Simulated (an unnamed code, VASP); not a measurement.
# MoS4 in VASP and in the unnamed code

INCAR

```
ALGO = Normal
DIPOL = 0.5 0.5 0.500
EDIFF = 1E-6
ENCUT = 520
GGA = PS
IDIPOL = 3
ISIF = 2
ISMEAR = 0
LASPH = True
LCHARG = False
LDIPOL = True
LREAL = False
LWAVE = False
NBANDS = 27
NELM = 100
PREC = Accurate
SIGMA = 0.05
```

The input KPOINTS:

```
k-points
0
Gamma
  9 9 1
```

Contents of POSCAR:

```
MoS4
1.0
    3.1431288696      0.0000000000      0.0000000000
   -1.5715644348      2.7220294484      0.0000000000
    0.0000000000      0.0000000000     24.4517998387
S Mo
4 1
Direct
    0.6666666667      0.3333333333      0.3067258872
    0.3333333333      0.6666666667      0.4362772518
    0.3333333333      0.6666666667      0.5637227482
    0.0000000000      0.0000000000      0.6932741128
    0.6666666667      0.3333333333      0.5000111018
```

Input for the unnamed code:

```yaml
crystal:
  lattice:
    - [3.1431288696, 0.0, 0.0]
    - [-1.5715644348, 2.7220294484, 0.0]
    - [0.0, 0.0, 24.4517998387]
  atoms:
    - { symbol: S, position: [0.6666666667, 0.3333333333, 0.3067258872] }
    - { symbol: S, position: [0.3333333333, 0.6666666667, 0.4362772518] }
    - { symbol: Mo, position: [0.6666666667, 0.3333333333, 0.5000111018] }
    - { symbol: S, position: [0.3333333333, 0.6666666667, 0.5637227482] }
    - { symbol: S, position: [0.0, 0.0, 0.6932741128] }
basis:
  ecutwfc: 420
kpoints:
  mp_grid: { grid: [9, 9, 1] }
hamiltonian:
  xc: pbesol
scf:
  occupations: { method: gaussian, width: 0.05 }
output:
  forces: true
  stress: true
  eigenvalues: true
efield:
  axis: 3
  dipole_correction: true
```

Alike in both runs: task single point; functional PBEsol; k mesh 9 × 9 × 1; occupations gaussian, width 0.05 eV; no spin polarisation.

```csv
,VASP,unnamed code
version,VASP 6.6.1,unnamed code
potentials or method,"VASP PAW PBE potentials, release 64 (S, Mo_sv)","scalar-relativistic, plane waves, PAW"
plane-wave cutoff (eV),520,420
valence electrons in the cell,38,38
```

|  | VASP | unnamed code | unnamed code less VASP |
| --- | --- | --- | --- |
| gap on the k mesh at the Fermi level (eV) | none | none | - |
| rms of the force components (eV/Å) | 0.024 | 0.024 | +0.0004 |

VASP's potentials were made for PBE, not for PBEsol. A gap of «none» marks a metal or a gap that the smearing closes.
